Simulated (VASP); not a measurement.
Set up this calculation in VASP 6.6.1, as the native input.

```yaml
Task: single point
Functional: PBE
Potentials_or_basis: VASP PAW PBE potentials, release 64 (Hf_pv, Ni, O)
Cutoff: 520 eV
k_mesh: 6 × 6 × 4
Occupations: gaussian, width 0.1 eV
Spin: collinear spin, ferromagnetic start
Starting_moments: "[0.0, 2.0, 0.0, 0.0, 0.0, 0.0] μB"
Dipole_correction: no
Further_INCAR_settings: ALGO = Normal; EDIFF = 1e-06; NBANDS = 35
```

The structure of HfNiO4 lies in POSCAR:

```
HfNiO4
1.0
    3.5521948411      0.0000000025      0.0000000000
   -1.7760974227      3.0762909704      0.0000000000
    0.0000000000      0.0000000000      5.4016541383
Hf Ni O
1 1 4
Direct
    0.0000000000      0.0000000000      0.5000000000
    0.0000000000      0.0000000000      0.0000000000
    0.3333333333      0.6666666667      0.2641952163
    0.6666666667      0.3333333333      0.2641952163
    0.6666666667      0.3333333333      0.7358047837
    0.3333333333      0.6666666667      0.7358047837
```

The cell was generated, and may not be a known phase.

One way to write it, as run:

INCAR

```
SYSTEM = HfNiO4
  PREC = Accurate
  ENCUT = 520
  EDIFF = 1E-6
  ISMEAR = 0
  SIGMA = 0.1
  LREAL = .FALSE.
  LASPH = .TRUE.
  NELM = 150
  ALGO = Normal
  ISIF = 2
  LWAVE = .FALSE.
  LCHARG = .TRUE.
  ISPIN = 2
  MAGMOM = 0 2 0 0 0 0
  LORBIT = 11
  LMAXMIX = 4
  GGA = PE
  LELF = .TRUE.
  LVHAR = .TRUE.
  NBANDS = 35
```

KPOINTS

```
Automatic mesh
0
G
  6 6 4
  0 0 0
```

Potentials or basis: VASP PAW PBE potentials, release 64 (Hf_pv, Ni, O).

Run with:

```bash
$ cat potpaw_PBE.64/Hf_pv/POTCAR potpaw_PBE.64/Ni/POTCAR potpaw_PBE.64/O/POTCAR > POTCAR
$ mpirun -np 1 vasp_std > vasp.out
```

Results of the run:

```yaml
Pressure: -1.7 GPa
Largest_force: 0.081 eV/Å
Net_moment: 1.75 μB per cell
Site_moments: Hf -0.02; Ni +1.15; O +0.14 μB
Valence_electrons_inside_the_program's_atomic_spheres: Hf 7.97; Ni 8.72; O 4.87
```

Caveat: a cell with one magnetic atom can't hold antiferromagnetic order, which such compounds often take.

Wall time 53 s on 1 thread of Intel(R) Xeon(R) 6975P-C (Granite Rapids) (shared host), peak memory 0.24 GiB.
